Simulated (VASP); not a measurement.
# AlCo (P4/mmm) in VASP: notebook

The runs below take AlCo through single point, with PBEsol.

Program: VASP 6.6.1. These are calculated values, not measurements. Logs are shortened: lines on timing, memory, paths and dates and some standing lists are left out, and cuts for length are marked.

## (1) The cell of the first run

The structure is tetragonal, space group P4/mmm (No. 123). The conventional cell has a = 3.168 Å, b = 3.168 Å, c = 2.240 Å, α = 90.00°, β = 90.00°, γ = 90.00°. Al (site symmetry 4/mmm) has 2 Al at 2.24 Å and 8 Co at 2.50 Å within 3.0 Å. Within 3.0 Å of Co (site symmetry 4/mmm) lie 2 Co at 2.24 Å and 8 Al at 2.50 Å.

## (2) Single point, PBEsol

INCAR reads:

```
ALGO = Fast ; EDIFF = 1E-6
ENCUT = 520 ; GGA = PS
ISIF = 2 ; ISMEAR = 0
LASPH = T ; LCHARG = T
LELF = T ; LREAL = F
LVHAR = T ; LWAVE = F
NBANDS = 13 ; NELM = 80
PREC = Accurate ; SIGMA = 0.15
```

KPOINTS reads:

```
k-points
0
Gamma
  24 24 24
```

POSCAR reads:

```
AlCo
1.0
    3.1684046384      0.0000000000      0.0000000000
    0.0000000000      3.1684046384      0.0000000000
    0.0000000000      0.0000000000      2.2400620793
Al Co
1 1
Direct
    0.0000000000      0.0000000000      0.0000000000
    0.5000000000      0.5000000000      0.5000000000
```

Potentials or basis: VASP PAW PBE potentials, release 64 (Al, Co).

The run is started by

```console
$ cat potpaw_PBE.64/Al/POTCAR potpaw_PBE.64/Co/POTCAR > POTCAR
$ mpirun -np 1 vasp_std > vasp.out
```

OUTCAR:

```text
EDIFF = 1E-6
   ENCUT = 520
   GGA = PS
   ISIF = 2
   ISMEAR = 0
   LASPH = T
   LREAL = F
   NELM = 80
   PREC = Accurate

 ion  position               nearest neighbor table
   1  0.000  0.000  0.000-   2 2.50   2 2.50   2 2.50   2 2.50   2 2.50   2 2.50   2 2.50   2 2.50

   2  0.500  0.500  0.500-   1 2.50   1 2.50   1 2.50   1 2.50   1 2.50   1 2.50   1 2.50   1 2.50

  LATTYP: Found a simple tetragonal cell.
 ALAT       =     3.1684046384
 C/A-ratio  =     0.7070000000

  Lattice vectors:

 A1 = (   3.1684046384,   0.0000000000,   0.0000000000)
 A2 = (   0.0000000000,   3.1684046384,   0.0000000000)
 A3 = (   0.0000000000,   0.0000000000,   2.2400620793)

Analysis of symmetry for initial positions (statically):
=====================================================================
 Subroutine PRICEL returns:
 Original cell was already a primitive cell.

 Routine SETGRP: Setting up the symmetry group for a
 simple tetragonal supercell.

 Subroutine GETGRP returns: Found 16 space group operations
 (whereof 16 operations were pure point group operations)
 out of a pool of 16 trial point group operations.

The static configuration has the point symmetry D_4h.

Analysis of symmetry for dynamics (positions and initial velocities):
=====================================================================
 Subroutine PRICEL returns:
 Original cell was already a primitive cell.

 Routine SETGRP: Setting up the symmetry group for a
 simple tetragonal supercell.

 Subroutine GETGRP returns: Found 16 space group operations
 (whereof 16 operations were pure point group operations)
 out of a pool of 16 trial point group operations.

The dynamic configuration has the point symmetry D_4h.

 Subroutine INISYM returns: Found 16 space group operations
 (whereof 16 operations are pure point group operations),
 and found     1 'primitive' translations

----------------------------------------------------------------------------------------

                                     Primitive cell

  volume of cell :      22.4875

  direct lattice vectors                    reciprocal lattice vectors
     3.168404638  0.000000000  0.000000000     0.315616253  0.000000000  0.000000000
     0.000000000  3.168404638  0.000000000     0.000000000  0.315616253  0.000000000
     0.000000000  0.000000000  2.240062079     0.000000000  0.000000000  0.446416199

  length of vectors
     3.168404638  3.168404638  2.240062079     0.315616253  0.315616253  0.446416199

  position of ions in fractional coordinates (direct lattice)
     0.000000000  0.000000000  0.000000000
     0.500000000  0.500000000  0.500000000

  ion indices of the primitive-cell ions
   primitive index   ion index
                 1           1
                 2           2

----------------------------------------------------------------------------------------

 KPOINTS: k-points

Automatic generation of k-mesh.
 Grid dimensions read from file:
 generate k-points for:   24   24   24

 Generating k-lattice:

  Cartesian coordinates                     Fractional coordinates (reciprocal lattice)
     0.013150677  0.000000000  0.000000000     0.041666667  0.000000000  0.000000000
     0.000000000  0.013150677  0.000000000     0.000000000  0.041666667  0.000000000
     0.000000000  0.000000000  0.018600675     0.000000000  0.000000000  0.041666667

  Length of vectors
     0.013150677  0.013150677  0.018600675

  Shift w.r.t. Gamma in fractional coordinates (k-lattice)
     0.000000000  0.000000000  0.000000000

 Subroutine IBZKPT returns following result:
 ===========================================

 Found   1183 irreducible k-points:

 Following reciprocal coordinates:
            Coordinates               Weight
  0.000000  0.000000  0.000000      1.000000
  0.041667  0.000000  0.000000      4.000000
  0.083333  0.000000  0.000000      4.000000
  0.125000  0.000000  0.000000      4.000000
  0.166667  0.000000  0.000000      4.000000
  0.208333  0.000000  0.000000      4.000000
[... 16 lines left out ...]
  0.416667  0.041667  0.000000      8.000000
  0.458333  0.041667  0.000000      8.000000
 [... further k-points ...]
   k-points           NKPTS =   1183   k-points in BZ     NKDIM =   1183   number of bands    NBANDS=     13
   number of dos      NEDOS =    301   number of ions     NIONS =      2
   total plane-waves  NPLWV =  10368
   dimension x,y,z NGX =    24 NGY =   24 NGZ =   18
   dimension x,y,z NGXF=    48 NGYF=   48 NGZF=   36
   ions per type =               1   1
   NGX,Y,Z   is equivalent  to a cutoff of  12.59, 12.59, 13.36 a.u.
   NGXF,Y,Z  is equivalent  to a cutoff of  25.19, 25.19, 26.72 a.u.
 SYSTEM =  unknown system
   PREC   = accura    normal or accurate (medium, high low for compatibility)
   ISTART =      0    job   : 0-new  1-cont  2-samecut
   ICHARG =      2    charge: 1-file 2-atom 10-const
   ISPIN  =      1    spin polarized calculation?
   LNONCOLLINEAR =      F non collinear calculations
   LSORBIT =      F    spin-orbit coupling
   LASPH  =      T    aspherical Exc in radial PAW
   ENCUT  =  520.0 eV  38.22 Ry    6.18 a.u.   5.89  5.89  4.17*2*pi/ulx,y,z
   NELM   =     80;   NELMIN=  2; NELMDL= -5     # of ELM steps
   EDIFF  = 0.1E-05   stopping-criterion for ELM
   LREAL  =      F    real-space projection
   EDIFFG = 0.1E-04   stopping-criterion for IOM
   NSW    =      0    number of steps for IOM
   IBRION =     -1    ionic relax: 0-MD 1-quasi-New 2-CG
   NFREE  =      0    steps in history (QN), initial steepest desc. (CG)
   ISIF   =      2    stress and relaxation
   ISYM   =      2    0-nonsym 1-usesym 2-fastsym
   POTIM  = 0.5000    time-step for ionic-motion
   TEBEG  =    0.0;   TEEND  =   0.0 temperature during run
   PSTRESS=    0.0 pullay stress
   NELECT =      12.0000    total number of electrons
   NUPDOWN=      -1.0000    fix difference up-down
   EMIN   =  10.00;   EMAX   =-10.00  energy-range for DOS
   EFERMI =   0.00;   METHOD = LEGACY
   ISMEAR =     0;   SIGMA  =   0.15  broadening in eV -4-tet -1-fermi 0-gaus
   EFERMI_NEDOS =   21; number of points for ismear=-14 and -15
   IALGO  =     68    algorithm
   IMIX   =      4    mixing-type and parameters
     AMIX     =   0.40;   BMIX     =  1.00
     AMIX_MAG =   1.60;   BMIX_MAG =  1.00
  volume/ion in A,a.u.               =      11.24        75.88
  Fermi-wavevector in a.u.,A,eV,Ry     =   1.327868  2.509306 23.990236  1.763233
  Thomas-Fermi vector in A             =   2.457148
   LORBIT       =      0    0 simple, 1 ext, 2 COOP (PROOUT), +10 PAW based schemes
   GGA     = PS    functional components
   LHFCALC =     F    Hartree Fock is set to
   AEXX    =    0.0000 exact exchange contribution
   IVDW    =     0    specifies the selected vdW correction
   LEPSILON=     F    determine dielectric tensor
   LRPA    =     F    only Hartree local field effects (RPA)
 non-spin polarized calculation
 RMM-DIIS sequential band-by-band and
 Gauss-broadening in eV      SIGMA  =   0.15
  energy-cutoff  :      520.00
  volume of cell :       22.49
 maximum number of plane-waves:       640
 NGX is ok and might be reduce to    24

 number of electron      11.9999992 magnetization

 Free energy of the ion-electron system (eV)
  ---------------------------------------------------
  ext. energy  EPLUGINS =         0.00000000
  ---------------------------------------------------
  free energy    TOTEN  =       -11.60100113 eV

  energy without entropy =      -11.56520238  energy(sigma->0) =      -11.58310176

 E-fermi :  10.7472     XC(G=0): -12.5052

 val. band max:       10.7468850025   @ k =   0.0833   0.0833   0.0417
 cond. band min:      10.7484519239   @ k =   0.0417   0.0000   0.0417
 fundamental gap:      0.0015669215
 Fermi energy:        10.7471723665

 k-point     1 :       0.0000    0.0000    0.0000
  band No.  band energies     occupation
      1      -0.5041      2.00000
      2       7.3262      2.00000
      3       7.5807      2.00000
      4       9.2765      2.00000
      5      10.8535      0.31603
      6      10.8535      0.31603
      7      13.0272      0.00000
      8      13.0272      0.00000
      9      17.3451      0.00000
     10      18.2164      0.00000
     11      27.7371      0.00000
     12      27.9407      0.00000
     13      28.7002      0.00000

 k-point     2 :       0.0417    0.0000    0.0000
  band No.  band energies     occupation
      1      -0.4777      2.00000
      2       7.3237      2.00000
      3       7.5709      2.00000
      4       9.2505      2.00000
      5      10.8509      0.32815
      6      10.8539      0.31421
      7      12.8513      0.00000
      8      13.0800      0.00000
      9      17.4608      0.00000
     10      18.3233      0.00000
     11      27.0722      0.00000
     12      27.9664      0.00000
     13      28.3741      0.00000

 k-point     3 :       0.0833    0.0000    0.0000
  band No.  band energies     occupation
      1      -0.3985      2.00000
      2       7.3087      2.00000
      3       7.5443      2.00000
      4       9.1771      2.00000
      5      10.8432      0.36538
      6      10.8551      0.30887
      7      12.4146      0.00000
      8      13.2334      0.00000
      9      17.6196      0.00000
     10      18.7446      0.00000
     11      26.1230      0.00000
     12      27.7767      0.00000
     13      28.0446      0.00000
[... 305 lines left out ...]
 k-point    23 :       0.4167    0.0417    0.0000
  band No.  band energies     occupation
      1       2.0008      2.00000
      2       4.4180      2.00000
      3       7.6097      2.00000
      4       8.2727      2.00000
      5      10.1844      2.00000
      6      10.7125      1.25656
      7      10.8730      0.23540
      8      16.1639      0.00000
      9      17.4318      0.00000
     10      19.5360      0.00000
     11      24.2780      0.00000
     12      26.3707      0.00000
     13      30.3988      0.00000

 k-point    24 :       0.4583    0.0417    0.0000
  band No.  band energies     occupation
      1       2.4222      2.00000
      2       3.9190      2.00000
      3       7.6191      2.00000
      4       8.2360      2.00000
      5      10.1783      2.00000
      6      10.7050      1.30880
      7      10.8742      0.23100
      8      16.5492      0.00000
      9      17.3518      0.00000
     10      19.1079      0.00000
     11      24.1544      0.00000
     12      26.8834      0.00000
     13      30.8724      0.00000

 [... further k-points ...]

------------------------ aborting loop because EDIFF is reached ----------------------------------------

  FORCE on cell =-STRESS in cart. coord.  units (eV):
  Direction    XX          YY          ZZ          XY          YZ          ZX
  --------------------------------------------------------------------------------------
  -------------------------------------------------------------------------------------
  Total       -1.6028277     -1.6028277     12.2211147      0.0000000     -0.0000000      0.0000000
  in kB     -114.1973641   -114.1973641    870.7231034      0.0000000     -0.0000000      0.0000000
  external PRESSURE =     214.1094584 kB  Pullay stress =       0.0000000 kB

 VOLUME and BASIS-vectors are now :
 -----------------------------------------------------------------------------
  energy-cutoff  :      520.00
  volume of cell :       22.49
      direct lattice vectors                 reciprocal lattice vectors
     3.168404638  0.000000000  0.000000000     0.315616253  0.000000000  0.000000000
     0.000000000  3.168404638  0.000000000     0.000000000  0.315616253  0.000000000
     0.000000000  0.000000000  2.240062079     0.000000000  0.000000000  0.446416199

 POSITION                                       TOTAL-FORCE (eV/Angst)
 -----------------------------------------------------------------------------------
      0.00000      0.00000      0.00000         0.000000      0.000000      0.000000
      1.58420      1.58420      1.12003         0.000000      0.000000      0.000000
 -----------------------------------------------------------------------------------
    total drift:                                0.000000     -0.000000     -0.000000

  FREE ENERGIE OF THE ION-ELECTRON SYSTEM (eV)
  ---------------------------------------------------
  free  energy   TOTEN  =       -11.6010011315 eV

  energy  without entropy=      -11.5652023812  energy(sigma->0) =      -11.58310176
```

It took 1.9 min on 1 thread of Intel Xeon 6975P-C (Granite Rapids), shared host; peak memory 0.46 GiB.

What came out:

| Quantity | Value |
| --- | --- |
| Free energy | -11.6010 eV |
| Pressure | 21.4 GPa |
| Band gap on the k mesh | zero (bands 6 and 7 overlap by 3.29 eV) |

Stress tensor (GPa, compression positive):
```
-11.42   0.00   0.00
  0.00 -11.42   0.00
  0.00   0.00  87.07
```

Levels at points of the mesh, in eV from the Fermi level:
| k point | band 3 | band 4 | band 5 | band 6 | band 7 | band 8 | band 9 | band 10 |
| --- | --- | --- | --- | --- | --- | --- | --- | --- |
| (0.00, 0.00, 0.00) | -3.17 | -1.47 | 0.11 | 0.11 | 2.28 | 2.28 | 6.60 | 7.47 |
| (0.50, 0.00, 0.00) | -3.12 | -2.51 | -0.57 | -0.04 | 0.13 | 6.36 | 6.75 | 7.76 |
| (0.50, 0.50, 0.00) | -4.08 | -3.95 | -0.64 | -0.03 | -0.03 | 0.21 | 1.70 | 16.95 |
| (0.00, 0.00, 0.50) | -2.61 | -2.61 | -1.55 | -0.82 | 2.23 | 8.41 | 8.41 | 9.44 |
| (0.50, 0.00, 0.50) | -2.34 | -2.29 | -1.43 | -0.20 | -0.07 | 4.71 | 4.78 | 11.47 |
| (0.50, 0.50, 0.50) | -3.46 | -0.30 | 0.40 | 2.83 | 2.83 | 3.26 | 3.86 | 5.10 |

Caveat: the cell stands under pressure; the PAW data sets were made with another functional, which shifts forces and pressure a little; the run has no spin polarisation.

## (3) Single point, PBEsol

This run uses another cell than the first one, of the same volume but with other edges.

INCAR reads:

```
SYSTEM = AlCo
  PREC = Accurate
  ENCUT = 520
  EDIFF = 1E-7
  ISMEAR = 0
  SIGMA = 0.15
  LREAL = .False.
  LASPH = .True.
  NELM = 80
  ALGO = Fast
  ISIF = 2
  LWAVE = .False.
  LCHARG = .False.
  GGA = PS
  NBANDS = 13
```

KPOINTS reads:

```
regular mesh
0
Gamma
  24 24 24
  0 0 0
```

POSCAR reads:

```
AlCo
1.0
    2.5147644280      0.0000000000      0.0000000000
    0.0000000000      2.5147644280      0.0000000000
    0.0000000000      0.0000000000      3.5558769012
Al Co
1 1
Direct
    0.0000000000      0.0000000000      0.0000000000
    0.5000000000      0.5000000000      0.5000000000
```

Potentials or basis: VASP PAW PBE potentials, release 64 (Al, Co).

The run is started by

```console
$ cat potpaw_PBE.64/Al/POTCAR potpaw_PBE.64/Co/POTCAR > POTCAR
$ mpirun -np 1 vasp_std > vasp.out
```

Run time: 2.6 min. Hardware: 1 thread of Intel Xeon 6975P-C (Granite Rapids), shared host; peak memory 0.45 GiB.

It converged, with:

```yaml
Free_energy: -12.5569 eV
Pressure: 7.2 GPa
Band_gap_on_the_k_mesh: zero (bands 6 and 7 overlap by 3.02 eV)
```

Stress tensor (GPa, compression positive):
```
 17.45   0.00   0.00
  0.00  17.45   0.00
  0.00   0.00 -13.33
```

Levels at points of the mesh, in eV from the Fermi level:
| k point | band 2 | band 3 | band 4 | band 5 | band 6 | band 7 | band 8 | band 9 | band 10 | band 11 |
| --- | --- | --- | --- | --- | --- | --- | --- | --- | --- | --- |
| (0.00, 0.00, 0.00) | -3.30 | -2.66 | -0.45 | -0.45 | -0.33 | 0.27 | 5.27 | 10.19 | 11.09 | 11.09 |
| (0.50, 0.00, 0.00) | -5.22 | -2.90 | -2.15 | -0.72 | -0.23 | 1.49 | 5.35 | 6.79 | 8.50 | 11.36 |
| (0.50, 0.50, 0.00) | -2.22 | -2.06 | -2.06 | -0.64 | -0.64 | 0.90 | 4.46 | 5.96 | 9.65 | 12.16 |
| (0.00, 0.00, 0.50) | -7.21 | -2.54 | -1.33 | -0.61 | -0.61 | 0.27 | 9.56 | 12.22 | 13.97 | 13.97 |
| (0.50, 0.00, 0.50) | -3.79 | -2.98 | -1.98 | -0.86 | -0.71 | -0.37 | 2.63 | 3.12 | 15.95 | 17.63 |
| (0.50, 0.50, 0.50) | -3.35 | -3.35 | -0.42 | 0.90 | 2.26 | 3.68 | 3.68 | 4.40 | 4.40 | 5.28 |

Caveat: the cell stands under pressure; the PAW data sets were made with another functional, which shifts forces and pressure a little; the run has no spin polarisation. Spin polarisation is off, so any magnetic state and its effect on volume and gap are missing.

(Continued in part 2 of 3.)
